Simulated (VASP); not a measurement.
# Ra2PCl (R-3m) in VASP: notebook

Runs on Ra2PCl. Level: PBEsol. Tasks: single point, relaxation of shape and atoms at fixed volume.

All numbers are computed with VASP 6.6.1; they aren't measurements. Logs are shortened: lines on timing, memory, paths and dates and some standing lists are left out, and cuts for length are marked.

### 1 The cell of the first run

Symmetry: R-3m, No. 166, trigonal system. Conventional cell: a = 4.756 Å, b = 4.756 Å, c = 23.320 Å, α = 90.00°, β = 90.00°, γ = 120.00°. Ra (site symmetry 3m) has 3 P at 3.25 Å and 3 Cl at 3.49 Å and 3 Ra at 4.43 Å within 4.5 Å. P (site symmetry -3m) has 6 Ra at 3.25 Å within 4.3 Å. Within 4.8 Å of Cl (site symmetry -3m) lie 6 Ra at 3.49 Å and 6 Cl at 4.76 Å and 6 P at 4.76 Å.

### 2 Single point, PBEsol

INCAR reads:

```
PREC = Accurate ; ENCUT = 520
EDIFF = 1E-6 ; ISMEAR = 0
SIGMA = 0.05 ; LREAL = False
LASPH = True ; NELM = 100
ALGO = Normal ; ISIF = 2
LWAVE = False ; LCHARG = False
GGA = PS ; NBANDS = 24
```

KPOINTS reads:

```
Automatic mesh
0
Gamma
  6 6 6
```

POSCAR reads:

```
Ra2PCl
1.0
    2.3782184428      1.3730650581      7.7733891309
   -2.3782184428      1.3730650581      7.7733891309
    0.0000000000     -2.7461301162      7.7733891309
Ra P Cl
2 1 1
Direct
    0.2411569977      0.2411569977      0.2411569977
    0.7588430023      0.7588430023      0.7588430023
    0.5000000000      0.5000000000      0.5000000000
    0.0000000000      0.0000000000      0.0000000000
```

Potentials or basis: VASP PAW PBE potentials, release 64 (Ra_sv, P, Cl).

Launch:

```sh
$ cat potpaw_PBE.64/Ra_sv/POTCAR potpaw_PBE.64/P/POTCAR potpaw_PBE.64/Cl/POTCAR > POTCAR
$ mpirun -np 1 vasp_std > vasp.out
```

OUTCAR:

```text
PREC = Accurate
   ENCUT = 520
   EDIFF = 1E-6
   ISMEAR = 0
   LREAL = False
   LASPH = True
   NELM = 100
   ISIF = 2
   GGA = PS

 ion  position               nearest neighbor table
   1  0.241  0.241  0.241-   3 3.25   3 3.25   3 3.25
   2  0.759  0.759  0.759-   3 3.25   3 3.25   3 3.25
   3  0.500  0.500  0.500-   1 3.25   2 3.25   1 3.25   1 3.25   2 3.25   2 3.25
   4  0.000  0.000  0.000-

  LATTYP: Found a trigonal (rhomboedric) cell.
 ALAT       =     8.2441985175
 COS(alpha) =     0.8335680892

  Lattice vectors:

 A1 = (   2.3782184428,   1.3730650581,   7.7733891309)
 A2 = (  -2.3782184428,   1.3730650581,   7.7733891309)
 A3 = (   0.0000000000,  -2.7461301162,   7.7733891309)

Analysis of symmetry for initial positions (statically):
=====================================================================
 Subroutine PRICEL returns:
 Original cell was already a primitive cell.

 Routine SETGRP: Setting up the symmetry group for a
 trigonal (rhombohedral) supercell.

 Subroutine GETGRP returns: Found 12 space group operations
 (whereof 12 operations were pure point group operations)
 out of a pool of 12 trial point group operations.

The static configuration has the point symmetry D_3d.

Analysis of symmetry for dynamics (positions and initial velocities):
=====================================================================
 Subroutine PRICEL returns:
 Original cell was already a primitive cell.

 Routine SETGRP: Setting up the symmetry group for a
 trigonal (rhombohedral) supercell.

 Subroutine GETGRP returns: Found 12 space group operations
 (whereof 12 operations were pure point group operations)
 out of a pool of 12 trial point group operations.

The dynamic configuration has the point symmetry D_3d.

 Subroutine INISYM returns: Found 12 space group operations
 (whereof 12 operations are pure point group operations),
 and found     1 'primitive' translations

----------------------------------------------------------------------------------------

                                     Primitive cell

  volume of cell :     152.3016

  direct lattice vectors                    reciprocal lattice vectors
     2.378218443  1.373065058  7.773389131     0.210241411  0.121382935  0.042881339
    -2.378218443  1.373065058  7.773389131    -0.210241411  0.121382935  0.042881339
     0.000000000 -2.746130116  7.773389131     0.000000000 -0.242765870  0.042881339

  length of vectors
     8.244198517  8.244198517  8.244198517     0.246523988  0.246523988  0.246523988

  position of ions in fractional coordinates (direct lattice)
     0.241156998  0.241156998  0.241156998
     0.758843002  0.758843002  0.758843002
     0.500000000  0.500000000  0.500000000
     0.000000000  0.000000000  0.000000000

  ion indices of the primitive-cell ions
   primitive index   ion index
                 1           1
                 2           2
                 3           3
                 4           4

----------------------------------------------------------------------------------------

 KPOINTS: Automatic mesh

Automatic generation of k-mesh.
 Grid dimensions read from file:
 generate k-points for:    6    6    6

 Generating k-lattice:

  Cartesian coordinates                     Fractional coordinates (reciprocal lattice)
     0.035040235  0.020230489  0.007146890     0.166666667  0.000000000  0.000000000
    -0.035040235  0.020230489  0.007146890     0.000000000  0.166666667  0.000000000
     0.000000000 -0.040460978  0.007146890     0.000000000  0.000000000  0.166666667

  Length of vectors
     0.041087331  0.041087331  0.041087331

  Shift w.r.t. Gamma in fractional coordinates (k-lattice)
     0.000000000  0.000000000  0.000000000

 Subroutine IBZKPT returns following result:
 ===========================================

 Found     32 irreducible k-points:

 Following reciprocal coordinates:
            Coordinates               Weight
  0.000000  0.000000  0.000000      1.000000
  0.166667  0.000000  0.000000      6.000000
  0.333333  0.000000  0.000000      6.000000
  0.500000  0.000000  0.000000      3.000000
  0.166667  0.166667  0.000000      6.000000
  0.333333  0.166667  0.000000     12.000000
[... 16 lines left out ...]
  0.500000  0.500000  0.166667      6.000000
 -0.333333  0.500000  0.166667     12.000000
 [... further k-points ...]
   k-points           NKPTS =     32   k-points in BZ     NKDIM =     32   number of bands    NBANDS=     24
   number of dos      NEDOS =    301   number of ions     NIONS =      4
   total plane-waves  NPLWV = 262144
   dimension x,y,z NGX =    64 NGY =   64 NGZ =   64
   dimension x,y,z NGXF=   128 NGYF=  128 NGZF=  128
   ions per type =               2   1   1
   NGX,Y,Z   is equivalent  to a cutoff of  12.91, 12.91, 12.91 a.u.
   NGXF,Y,Z  is equivalent  to a cutoff of  25.81, 25.81, 25.81 a.u.
 SYSTEM =  unknown system
   PREC   = accura    normal or accurate (medium, high low for compatibility)
   ISTART =      0    job   : 0-new  1-cont  2-samecut
   ICHARG =      2    charge: 1-file 2-atom 10-const
   ISPIN  =      1    spin polarized calculation?
   LNONCOLLINEAR =      F non collinear calculations
   LSORBIT =      F    spin-orbit coupling
   LASPH  =      T    aspherical Exc in radial PAW
   ENCUT  =  520.0 eV  38.22 Ry    6.18 a.u.  15.33 15.33 15.33*2*pi/ulx,y,z
   NELM   =    100;   NELMIN=  2; NELMDL= -5     # of ELM steps
   EDIFF  = 0.1E-05   stopping-criterion for ELM
   LREAL  =      F    real-space projection
   EDIFFG = 0.1E-04   stopping-criterion for IOM
   NSW    =      0    number of steps for IOM
   IBRION =     -1    ionic relax: 0-MD 1-quasi-New 2-CG
   NFREE  =      0    steps in history (QN), initial steepest desc. (CG)
   ISIF   =      2    stress and relaxation
   ISYM   =      2    0-nonsym 1-usesym 2-fastsym
   POTIM  = 0.5000    time-step for ionic-motion
   TEBEG  =    0.0;   TEEND  =   0.0 temperature during run
   PSTRESS=    0.0 pullay stress
   NELECT =      32.0000    total number of electrons
   NUPDOWN=      -1.0000    fix difference up-down
   EMIN   =  10.00;   EMAX   =-10.00  energy-range for DOS
[... 5 lines left out ...]
     AMIX     =   0.40;   BMIX     =  1.00
     AMIX_MAG =   1.60;   BMIX_MAG =  1.00
  volume/ion in A,a.u.               =      38.08       256.95
  Fermi-wavevector in a.u.,A,eV,Ry     =   0.973248  1.839171 12.887585  0.947211
  Thomas-Fermi vector in A             =   2.103612
   LORBIT       =      0    0 simple, 1 ext, 2 COOP (PROOUT), +10 PAW based schemes
   GGA     = PS    functional components
   LHFCALC =     F    Hartree Fock is set to
   AEXX    =    0.0000 exact exchange contribution
   IVDW    =     0    specifies the selected vdW correction
   LEPSILON=     F    determine dielectric tensor
   LRPA    =     F    only Hartree local field effects (RPA)
 non-spin polarized calculation
 Gauss-broadening in eV      SIGMA  =   0.05
  energy-cutoff  :      520.00
  volume of cell :      152.30
 maximum number of plane-waves:      4121
 NGX is ok and might be reduce to    64
   NGX = 31   NGY = 31   NGZ = 31

 number of electron      32.0000000 magnetization

 Free energy of the ion-electron system (eV)
  ---------------------------------------------------
  ext. energy  EPLUGINS =         0.00000000
  ---------------------------------------------------
  free energy    TOTEN  =       -17.03721199 eV

  energy without entropy =      -17.03721199  energy(sigma->0) =      -17.03721199

 E-fermi :   3.2163     XC(G=0):  -8.5271

 val. band max:        2.9559457058   @ k =   0.5000   0.5000   0.0000
 cond. band min:       4.1310987007   @ k =   0.5000   0.5000   0.0000
 fundamental gap:      1.1751529949
 Fermi energy:         3.2163086021

 k-point     1 :       0.0000    0.0000    0.0000
  band No.  band energies     occupation
      1     -26.1818      2.00000
      2     -26.1544      2.00000
      3     -12.8294      2.00000
      4      -8.4113      2.00000
      5      -7.8349      2.00000
      6      -7.8349      2.00000
[... 16 lines left out ...]
     23       7.1243      0.00000
     24       7.3979      0.00000

 k-point     2 :       0.1667    0.0000    0.0000
  band No.  band energies     occupation
      1     -26.1768      2.00000
      2     -26.1530      2.00000
      3     -12.8211      2.00000
      4      -8.4310      2.00000
      5      -7.9805      2.00000
      6      -7.8684      2.00000
[... 16 lines left out ...]
     23       7.2280      0.00000
     24       7.9807      0.00000

 k-point     3 :       0.3333    0.0000    0.0000
  band No.  band energies     occupation
      1     -26.1657      2.00000
      2     -26.1512      2.00000
      3     -12.8055      2.00000
      4      -8.4485      2.00000
      5      -8.2002      2.00000
      6      -7.9301      2.00000
[... 16 lines left out ...]
     23       7.9230      0.00000
     24       8.2140      0.00000

 k-point     4 :       0.5000    0.0000    0.0000
  band No.  band energies     occupation
      1     -26.1583      2.00000
      2     -26.1521      2.00000
      3     -12.7981      2.00000
      4      -8.5106      2.00000
      5      -8.1995      2.00000
      6      -7.9761      2.00000
[... 16 lines left out ...]
     23       8.5199      0.00000
     24       8.6778      0.00000

 k-point     5 :       0.1667    0.1667    0.0000
  band No.  band energies     occupation
      1     -26.1765      2.00000
      2     -26.1532      2.00000
      3     -12.8211      2.00000
      4      -8.4383      2.00000
      5      -7.9635      2.00000
      6      -7.8804      2.00000
[... 451 lines left out ...]
 k-point    22 :      -0.1667    0.3333    0.1667
  band No.  band energies     occupation
      1     -26.1596      2.00000
      2     -26.1508      2.00000
      3     -12.7982      2.00000
      4      -8.4237      2.00000
      5      -8.2653      2.00000
      6      -8.1008      2.00000
[... 16 lines left out ...]
     23       8.0743      0.00000
     24       8.5754      0.00000

 k-point    23 :       0.5000    0.5000    0.1667
  band No.  band energies     occupation
      1     -26.1645      2.00000
      2     -26.1524      2.00000
      3     -12.8066      2.00000
      4      -8.4592      2.00000
      5      -8.1389      2.00000
      6      -7.9718      2.00000
[... 16 lines left out ...]
     23       8.1580      0.00000
     24       8.2804      0.00000

 k-point    24 :      -0.3333    0.5000    0.1667
  band No.  band energies     occupation
      1     -26.1587      2.00000
      2     -26.1518      2.00000
      3     -12.7989      2.00000
      4      -8.4704      2.00000
      5      -8.2082      2.00000
      6      -8.0365      2.00000
[... 16 lines left out ...]
     23       8.5230      0.00000
     24       8.8583      0.00000

 [... further k-points ...]

------------------------ aborting loop because EDIFF is reached ----------------------------------------

  FORCE on cell =-STRESS in cart. coord.  units (eV):
  Direction    XX          YY          ZZ          XY          YZ          ZX
  --------------------------------------------------------------------------------------
  -------------------------------------------------------------------------------------
  Total       -0.5405067     -0.5405067     -0.5474439      0.0000000      0.0000000      0.0000000
  in kB       -5.6860035     -5.6860035     -5.7589820      0.0000000      0.0000000      0.0000000
  external PRESSURE =      -5.7103297 kB  Pullay stress =       0.0000000 kB

 VOLUME and BASIS-vectors are now :
 -----------------------------------------------------------------------------
  energy-cutoff  :      520.00
  volume of cell :      152.30
      direct lattice vectors                 reciprocal lattice vectors
     2.378218443  1.373065058  7.773389131     0.210241411  0.121382935  0.042881339
    -2.378218443  1.373065058  7.773389131    -0.210241411  0.121382935  0.042881339
     0.000000000 -2.746130116  7.773389131     0.000000000 -0.242765870  0.042881339

 POSITION                                       TOTAL-FORCE (eV/Angst)
 -----------------------------------------------------------------------------------
      0.00000      0.00000      5.62382         0.000000     -0.000000     -0.001027
      0.00000      0.00000     17.69635         0.000000      0.000000      0.001027
      0.00000      0.00000     11.66008        -0.000000      0.000000     -0.000000
      0.00000      0.00000      0.00000         0.000000      0.000000     -0.000000
 -----------------------------------------------------------------------------------
    total drift:                                0.000000      0.000000     -0.000000

  FREE ENERGIE OF THE ION-ELECTRON SYSTEM (eV)
  ---------------------------------------------------
  free  energy   TOTEN  =       -17.0372119922 eV

  energy  without entropy=      -17.0372119922  energy(sigma->0) =      -17.03721199
```

It took 6 min on 1 thread of Intel Xeon 6975P-C (Granite Rapids), shared host; peak memory 0.6 GiB.

What came out:

```
Free energy            : -17.0372 eV
Pressure               : -0.6 GPa
Band gap on the k mesh : 1.18 eV
```

Caveat: the PAW data sets were made with another functional, which shifts forces and pressure a little; spin-orbit coupling is left out, which moves the levels of the heavy elements. A k mesh can miss the band edges.

### 3 Relaxation of shape and atoms at fixed volume, PBEsol

INCAR reads:

```
SYSTEM = Ra2PCl
PREC = Accurate ; ENCUT = 600
EDIFF = 1E-6 ; ISMEAR = 0
SIGMA = 0.05 ; LREAL = .False.
LASPH = .True. ; NELM = 100
ALGO = Normal ; ISIF = 4
LWAVE = .False. ; LCHARG = .False.
GGA = PS ; IBRION = 2
NSW = 60 ; EDIFFG = -0.01
```

KPOINTS reads:

```
Automatic mesh
0
Gamma
  6 6 6
  0 0 0
```

POSCAR reads:

```
Ra2PCl
1.0
    2.3687728047      1.3676116165      7.8355065384
   -2.3687728047      1.3676116165      7.8355065384
    0.0000000000     -2.7352232329      7.8355065384
Ra P Cl
2 1 1
Direct
    0.2407838145      0.2407838145      0.2407838145
    0.7592161855      0.7592161855      0.7592161855
    0.5000000000      0.5000000000      0.5000000000
    0.0000000000      0.0000000000      0.0000000000
```

Potentials or basis: VASP PAW PBE potentials, release 64 (Ra_sv, P, Cl).

Launch:

```sh
$ cat potpaw_PBE.64/Ra_sv/POTCAR potpaw_PBE.64/P/POTCAR potpaw_PBE.64/Cl/POTCAR > POTCAR
$ mpirun -np 1 vasp_std > vasp.out
```

OUTCAR:

```text
SYSTEM = Ra2PCl
   PREC = Accurate
   ENCUT = 600
   EDIFF = 1E-6
   ISMEAR = 0
   LREAL = .False.
   LASPH = .True.
   NELM = 100
   ISIF = 4
   GGA = PS
   IBRION = 2
   NSW = 60
   EDIFFG = -0.01

 ion  position               nearest neighbor table
   1  0.241  0.241  0.241-   3 3.24   3 3.24   3 3.24
   2  0.759  0.759  0.759-   3 3.24   3 3.24   3 3.24
   3  0.500  0.500  0.500-   1 3.24   1 3.24   2 3.24   2 3.24   1 3.24   2 3.24
   4  0.000  0.000  0.000-

  LATTYP: Found a trigonal (rhomboedric) cell.
 ALAT       =     8.2991932648
 COS(alpha) =     0.8370684999

  Lattice vectors:

 A1 = (   2.3687728047,   1.3676116165,   7.8355065384)
 A2 = (  -2.3687728047,   1.3676116165,   7.8355065384)
 A3 = (   0.0000000000,  -2.7352232329,   7.8355065384)

Analysis of symmetry for initial positions (statically):
=====================================================================
 Subroutine PRICEL returns:
 Original cell was already a primitive cell.

 Routine SETGRP: Setting up the symmetry group for a
 trigonal (rhombohedral) supercell.

 Subroutine GETGRP returns: Found 12 space group operations
 (whereof 12 operations were pure point group operations)
[... 176 lines left out ...]
  --------------------------------------------------------------------------------------
  -------------------------------------------------------------------------------------
  Total       -0.4039868     -0.4039868     -0.6208268      0.0000000     -0.0000000      0.0000000
  in kB       -4.2498469     -4.2498469     -6.5309526      0.0000000     -0.0000000      0.0000000
  external PRESSURE =      -5.0102155 kB  Pullay stress =       0.0000000 kB
[... 177 lines left out ...]
--------------------------------------- Ionic step        6  -------------------------------------------

 number of electron      32.0000000 magnetization

 Free energy of the ion-electron system (eV)
  ---------------------------------------------------
  ext. energy  EPLUGINS =         0.00000000
  ---------------------------------------------------
  free energy    TOTEN  =       -17.03650073 eV

  energy without entropy =      -17.03650073  energy(sigma->0) =      -17.03650073

 E-fermi :   3.1965     XC(G=0):  -8.5271

 val. band max:        2.9560937876   @ k =   0.5000   0.5000   0.0000
 cond. band min:       4.1311074875   @ k =   0.5000   0.5000   0.0000
 fundamental gap:      1.1750136998
 Fermi energy:         3.1964626029

 k-point     1 :       0.0000    0.0000    0.0000
  band No.  band energies     occupation
      1     -26.1827      2.00000
      2     -26.1553      2.00000
      3     -12.8275      2.00000
      4      -8.4121      2.00000
      5      -7.8353      2.00000
      6      -7.8353      2.00000
[... 541 lines left out ...]
     19       6.6446      0.00000
     20       7.5557      0.00000

 [... further k-points ...]

------------------------ aborting loop because EDIFF is reached ----------------------------------------

  FORCE on cell =-STRESS in cart. coord.  units (eV):
  Direction    XX          YY          ZZ          XY          YZ          ZX
  --------------------------------------------------------------------------------------
  -------------------------------------------------------------------------------------
  Total       -0.5303513     -0.5303513     -0.4928845      0.0000000     -0.0000000      0.0000000
  in kB       -5.5791712     -5.5791712     -5.1850300      0.0000000     -0.0000000      0.0000000
  external PRESSURE =      -5.4477908 kB  Pullay stress =       0.0000000 kB
[... 19 lines left out ...]
  FREE ENERGIE OF THE ION-ELECTRON SYSTEM (eV)
  ---------------------------------------------------
  free  energy   TOTEN  =       -17.0365007329 eV

  energy  without entropy=      -17.0365007329  energy(sigma->0) =      -17.03650073

 reached required accuracy - stopping structural energy minimisation
```

OSZICAR:

```text
N       E                     dE             d eps       ncg     rms          rms(c)
DAV:   1     0.293485101553E+03    0.29349E+03   -0.13151E+04  1280   0.149E+03
DAV:   2     0.149678304677E+02   -0.27852E+03   -0.27033E+03  1996   0.335E+02
[... 49 lines left out ...]
   5 F= -.17036473E+02 E0= -.17036473E+02  d E =-.113314E-02
       N       E                     dE             d eps       ncg     rms          rms(c)
DAV:   1    -0.170364775676E+02   -0.47130E-05   -0.61353E-03  1368   0.428E-01    0.736E-02
DAV:   2    -0.170365010983E+02   -0.23531E-04   -0.27259E-04  1392   0.118E-01    0.231E-02
DAV:   3    -0.170365012414E+02   -0.14303E-06   -0.10217E-05  1896   0.170E-02    0.118E-02
DAV:   4    -0.170365007329E+02    0.50848E-06   -0.13211E-06   852   0.851E-03
   6 F= -.17036501E+02 E0= -.17036501E+02  d E =-.276259E-04
```

It took 12 min on 1 thread of Intel Xeon 6975P-C (Granite Rapids), shared host; peak memory 0.89 GiB.

Results:

```yaml
Free_energy: -17.0365 eV
Energy_gained_by_relaxing: 0.3 meV/atom
Ionic_steps: 6
Pressure_after_relaxing: -0.5 GPa
Largest_force_after_relaxing: 0.004 eV/Å
Band_gap_on_the_k_mesh: 1.18 eV
```

Forces in eV/Å, atoms in the order of the input:
```
Ra   0.000  0.000  0.004
Ra   0.000  0.000 -0.004
P    0.000  0.000  0.000
Cl   0.000  0.000  0.000
```

Step by step:
```csv
step,energy change (eV),largest force (eV/Å),pressure (GPa),volume (Å³)
1,0.0000,0.0298,-0.50,152.30
2,-0.0004,0.0264,-0.46,152.30
3,-0.0011,0.0160,-0.48,152.30
4,-0.0011,0.0105,-0.52,152.30
5,-0.0011,0.0132,-0.57,152.30
6,-0.0012,0.0044,-0.54,152.30
```

Final structure:
```
Ra P Cl
1.0
     2.37865    1.37331    7.77057
    -2.37865    1.37331    7.77057
     0.00000   -2.74663    7.77057
Ra P Cl
2 1 1
Direct
  0.24114 0.24114 0.24114
  0.75886 0.75886 0.75886
  0.50000 0.50000 0.50000
  0.00000 0.00000 0.00000
```

Caveat: the PAW data sets were made with another functional, which shifts forces and pressure a little; spin-orbit coupling is left out, which moves the levels of the heavy elements.

[end of part 1 of 2]
